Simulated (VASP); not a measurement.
# C (Fd-3m) in VASP: further runs

C is run at these levels: PBE; tasks: electric field gradients.

All numbers are computed with VASP 6.6.1; they aren't measurements. Logs are shortened: lines on timing, memory, paths and dates and some standing lists are left out, and cuts for length are marked.

## (1) The cell of the first run

Symmetry: Fd-3m, No. 227, cubic system. Conventional cell: a = 3.607 Å, b = 3.607 Å, c = 3.607 Å, α = 90.00°, β = 90.00°, γ = 90.00°. Within 2.1 Å of C (site symmetry -43m) lie 4 C at 1.56 Å.

## (2) Electric field gradients, PBE (5.87 Å³/atom)

Input file INCAR:

```
ALGO = Normal ; EDIFF = 1E-8
ENCUT = 520 ; GGA = PE
GGA_COMPAT = F ; ISIF = 2
ISMEAR = -1 ; LASPH = T
LCHARG = F ; LEFG = T
LREAL = F ; LWAVE = F
NBANDS = 11 ; NELM = 120
PREC = Accurate ; SIGMA = 0.05
```

Input file KPOINTS:

```
k-points
0
Gamma
  13 13 13
```

Input file POSCAR:

```
C
1.0
    0.0000000000      1.8034907658      1.8034907658
    1.8034907658      0.0000000000      1.8034907658
    1.8034907658      1.8034907658      0.0000000000
C
2
Direct
    0.0000000000      0.0000000000      0.0000000000
    0.2500000000      0.2500000000      0.2500000000
```

Potentials or basis: VASP PAW PBE potentials, release 64 (C).

The run is started by

```sh
> cat potpaw_PBE.64/C/POTCAR > POTCAR
> mpirun -np 1 vasp_std > vasp.out
```

OUTCAR:

```text
EDIFF = 1E-8
   ENCUT = 520
   GGA = PE
   ISIF = 2
   ISMEAR = -1
   LASPH = T
   LREAL = F
   NELM = 120
   PREC = Accurate

 ion  position               nearest neighbor table
   1  0.000  0.000  0.000-   2 1.56   2 1.56   2 1.56   2 1.56
   2  0.250  0.250  0.250-   1 1.56   1 1.56   1 1.56   1 1.56

  LATTYP: Found a face centered cubic cell.
 ALAT       =     3.6069815316

  Lattice vectors:

 A1 = (   0.0000000000,   1.8034907658,   1.8034907658)
 A2 = (   1.8034907658,   0.0000000000,   1.8034907658)
 A3 = (   1.8034907658,   1.8034907658,   0.0000000000)

Analysis of symmetry for initial positions (statically):
=====================================================================
 Subroutine PRICEL returns:
 Original cell was already a primitive cell.

 Routine SETGRP: Setting up the symmetry group for a
 face centered cubic supercell.

 Subroutine GETGRP returns: Found 48 space group operations
 (whereof 24 operations were pure point group operations)
 out of a pool of 48 trial point group operations.

The static configuration has the point symmetry T_d .
 The point group associated with its full space group is O_h .

Analysis of symmetry for dynamics (positions and initial velocities):
=====================================================================
 Subroutine PRICEL returns:
 Original cell was already a primitive cell.

 Routine SETGRP: Setting up the symmetry group for a
 face centered cubic supercell.

 Subroutine GETGRP returns: Found 48 space group operations
 (whereof 24 operations were pure point group operations)
 out of a pool of 48 trial point group operations.

The dynamic configuration has the point symmetry T_d .
 The point group associated with its full space group is O_h .

 Subroutine INISYM returns: Found 48 space group operations
 (whereof 24 operations are pure point group operations),
 and found     1 'primitive' translations

----------------------------------------------------------------------------------------

                                     Primitive cell

  volume of cell :      11.7320

  direct lattice vectors                    reciprocal lattice vectors
     0.000000000  1.803490766  1.803490766    -0.277240122  0.277240122  0.277240122
     1.803490766  0.000000000  1.803490766     0.277240122 -0.277240122  0.277240122
     1.803490766  1.803490766  0.000000000     0.277240122  0.277240122 -0.277240122

  length of vectors
     2.550521101  2.550521101  2.550521101     0.480193977  0.480193977  0.480193977

  position of ions in fractional coordinates (direct lattice)
     0.000000000  0.000000000  0.000000000
     0.250000000  0.250000000  0.250000000

  ion indices of the primitive-cell ions
   primitive index   ion index
                 1           1
                 2           2

----------------------------------------------------------------------------------------

 KPOINTS: k-points

Automatic generation of k-mesh.
 Grid dimensions read from file:
 generate k-points for:   13   13   13

 Generating k-lattice:

  Cartesian coordinates                     Fractional coordinates (reciprocal lattice)
    -0.021326163  0.021326163  0.021326163     0.076923077  0.000000000  0.000000000
     0.021326163 -0.021326163  0.021326163     0.000000000  0.076923077  0.000000000
     0.021326163  0.021326163 -0.021326163     0.000000000  0.000000000  0.076923077

  Length of vectors
     0.036937998  0.036937998  0.036937998

  Shift w.r.t. Gamma in fractional coordinates (k-lattice)
     0.000000000  0.000000000  0.000000000

 Subroutine IBZKPT returns following result:
 ===========================================

 Found     84 irreducible k-points:

 Following reciprocal coordinates:
            Coordinates               Weight
  0.000000  0.000000  0.000000      1.000000
  0.076923  0.000000  0.000000      8.000000
  0.153846  0.000000  0.000000      8.000000
  0.230769  0.000000  0.000000      8.000000
  0.307692  0.000000  0.000000      8.000000
  0.384615  0.000000  0.000000      8.000000
[... 16 lines left out ...]
  0.384615  0.153846  0.000000     24.000000
  0.461538  0.153846  0.000000     24.000000
 [... further k-points ...]
   k-points           NKPTS =     84   k-points in BZ     NKDIM =     84   number of bands    NBANDS=     11
   number of dos      NEDOS =    301   number of ions     NIONS =      2
   total plane-waves  NPLWV =   8000
   dimension x,y,z NGX =    20 NGY =   20 NGZ =   20
   dimension x,y,z NGXF=    40 NGYF=   40 NGZF=   40
   ions per type =               2
   NGX,Y,Z   is equivalent  to a cutoff of  13.04, 13.04, 13.04 a.u.
   NGXF,Y,Z  is equivalent  to a cutoff of  26.07, 26.07, 26.07 a.u.
 SYSTEM =  unknown system
   PREC   = accura    normal or accurate (medium, high low for compatibility)
   ISTART =      0    job   : 0-new  1-cont  2-samecut
   ICHARG =      2    charge: 1-file 2-atom 10-const
   ISPIN  =      1    spin polarized calculation?
   LNONCOLLINEAR =      F non collinear calculations
   LSORBIT =      F    spin-orbit coupling
   LASPH  =      T    aspherical Exc in radial PAW
   ENCUT  =  520.0 eV  38.22 Ry    6.18 a.u.   4.74  4.74  4.74*2*pi/ulx,y,z
   NELM   =    120;   NELMIN=  2; NELMDL= -5     # of ELM steps
   EDIFF  = 0.1E-07   stopping-criterion for ELM
   LREAL  =      F    real-space projection
   EDIFFG = 0.1E-06   stopping-criterion for IOM
   NSW    =      0    number of steps for IOM
   IBRION =     -1    ionic relax: 0-MD 1-quasi-New 2-CG
   NFREE  =      0    steps in history (QN), initial steepest desc. (CG)
   ISIF   =      2    stress and relaxation
   ISYM   =      2    0-nonsym 1-usesym 2-fastsym
   POTIM  = 0.5000    time-step for ionic-motion
   TEBEG  =    0.0;   TEEND  =   0.0 temperature during run
   PSTRESS=    0.0 pullay stress
   NELECT =       8.0000    total number of electrons
   NUPDOWN=      -1.0000    fix difference up-down
   EMIN   =  10.00;   EMAX   =-10.00  energy-range for DOS
   EFERMI =   0.00;   METHOD = LEGACY
   ISMEAR =    -1;   SIGMA  =   0.05  broadening in eV -4-tet -1-fermi 0-gaus
   EFERMI_NEDOS =   21; number of points for ismear=-14 and -15
   IALGO  =     38    algorithm
   IMIX   =      4    mixing-type and parameters
     AMIX     =   0.40;   BMIX     =  1.00
     AMIX_MAG =   1.60;   BMIX_MAG =  1.00
  volume/ion in A,a.u.               =       5.87        39.59
  Fermi-wavevector in a.u.,A,eV,Ry     =   1.440946  2.722992 28.250104  2.076324
  Thomas-Fermi vector in A             =   2.559633
   LORBIT       =      0    0 simple, 1 ext, 2 COOP (PROOUT), +10 PAW based schemes
   GGA     = PE    functional components
   LHFCALC =     F    Hartree Fock is set to
   AEXX    =    0.0000 exact exchange contribution
   IVDW    =     0    specifies the selected vdW correction
   LEPSILON=     F    determine dielectric tensor
   LRPA    =     F    only Hartree local field effects (RPA)
 non-spin polarized calculation
  energy-cutoff  :      520.00
  volume of cell :       11.73
 maximum number of plane-waves:       331
   NGX =  9   NGY =  9   NGZ =  9

 number of electron       8.0000000 magnetization

 Free energy of the ion-electron system (eV)
  ---------------------------------------------------
  ext. energy  EPLUGINS =         0.00000000
  ---------------------------------------------------
  free energy    TOTEN  =       -18.17430609 eV

  energy without entropy =      -18.17430609  energy(sigma->0) =      -18.17430609

 E-fermi :  10.2545     XC(G=0): -13.0825

 val. band max:        9.2490042373   @ k =   0.0000   0.0000   0.0000
 cond. band min:      13.3187714770   @ k =   0.3846   0.3846   0.0000
 fundamental gap:      4.0697672397
 Fermi energy:        10.2545318050

 k-point     1 :       0.0000    0.0000    0.0000
  band No.  band energies     occupation
      1     -11.7810      2.00000
      2       9.2490      2.00000
      3       9.2490      2.00000
      4       9.2490      2.00000
      5      14.7465      0.00000
      6      14.7465      0.00000
      7      14.7465      0.00000
      8      21.8182      0.00000
      9      28.1189      0.00000
     10      35.4178      0.00000
     11      35.4178      0.00000
[... 309 lines left out ...]
 k-point    24 :       0.4615    0.1538    0.0000
  band No.  band energies     occupation
      1      -6.8996      2.00000
      2      -1.7180      2.00000
      3       4.9247      2.00000
      4       5.4734      2.00000
      5      16.1977      0.00000
      6      19.6035      0.00000
      7      19.7228      0.00000
      8      22.8486      0.00000
      9      29.4522      0.00000
     10      31.9343      0.00000
     11      35.8431      0.00000

 [... further k-points ...]

------------------------ aborting loop because EDIFF is reached ----------------------------------------

  FORCE on cell =-STRESS in cart. coord.  units (eV):
  Direction    XX          YY          ZZ          XY          YZ          ZX
  --------------------------------------------------------------------------------------
  -------------------------------------------------------------------------------------
  Total       -0.8473076     -0.8473076     -0.8473076     -0.0000000      0.0000000      0.0000000
  in kB     -115.7124111   -115.7124111   -115.7124111     -0.0000000      0.0000000      0.0000000
  external PRESSURE =    -115.7124111 kB  Pullay stress =       0.0000000 kB

 VOLUME and BASIS-vectors are now :
 -----------------------------------------------------------------------------
  energy-cutoff  :      520.00
  volume of cell :       11.73
      direct lattice vectors                 reciprocal lattice vectors
     0.000000000  1.803490766  1.803490766    -0.277240122  0.277240122  0.277240122
     1.803490766  0.000000000  1.803490766     0.277240122 -0.277240122  0.277240122
     1.803490766  1.803490766  0.000000000     0.277240122  0.277240122 -0.277240122

 POSITION                                       TOTAL-FORCE (eV/Angst)
 -----------------------------------------------------------------------------------
      0.00000      0.00000      0.00000         0.000000      0.000000      0.000000
      0.90175      0.90175      0.90175        -0.000000     -0.000000     -0.000000
 -----------------------------------------------------------------------------------
    total drift:                                0.000000      0.000000      0.000000

  FREE ENERGIE OF THE ION-ELECTRON SYSTEM (eV)
  ---------------------------------------------------
  free  energy   TOTEN  =       -18.1743060863 eV

  energy  without entropy=      -18.1743060863  energy(sigma->0) =      -18.17430609

 Electric field gradients (V/A^2)
---------------------------------------------------------------------
 ion       V_xx      V_yy      V_zz      V_xy      V_xz      V_yz
---------------------------------------------------------------------
   1       0.000     0.000    -0.000     0.000     0.000     0.000
   2       0.000    -0.000    -0.000     0.000     0.000     0.000
---------------------------------------------------------------------

 Electric field gradients after diagonalization (V/A^2)
 (convention: |V_zz| > |V_xx| > |V_yy|)
----------------------------------------------------------------------
 ion       V_xx      V_yy      V_zz     asymmetry (V_yy - V_xx)/ V_zz
----------------------------------------------------------------------
   1      -0.000    -0.000     0.000       0.000
   2      -0.000    -0.000     0.000       0.000
----------------------------------------------------------------------

           NMR quadrupolar parameters

 Cq : quadrupolar parameter    Cq=e*Q*V_zz/h
 eta: asymmetry parameters     (V_yy - V_xx)/ V_zz
 Q  : nuclear electric quadrupole moment in mb (millibarn)
----------------------------------------------------------------------
 ion       Cq(MHz)       eta       Q (mb)
----------------------------------------------------------------------
   1       0.000       0.000       1.000
   2       0.000       0.000       1.000
----------------------------------------------------------------------
```

Run time: 12 s. Hardware: 1 thread of AMD EPYC (Zen 4), shared host; peak memory 0.09 GiB.

Results:

```yaml
Free_energy: -18.1743 eV
Pressure: -11.6 GPa
Band_gap_on_the_k_mesh: 4.07 eV (least direct gap 5.50 eV)
Largest_electric_field_gradient_by_atom: under 0.05 V/Å² on every atom
```

Levels at points of the mesh, in eV from the valence-band top:
| k point | band 1 | band 2 | band 3 | band 4 | band 5 | band 6 | band 7 | band 8 |
| --- | --- | --- | --- | --- | --- | --- | --- | --- |
| (0.00, 0.00, 0.00) | -21.03 | 0.00 | 0.00 | 0.00 | 5.50 | 5.50 | 5.50 | 12.57 |

Caveat: the cell stands under tension; an odd mesh through Γ misses points on the zone boundary, where band edges can lie.

(Continued in part 2 of 3.)
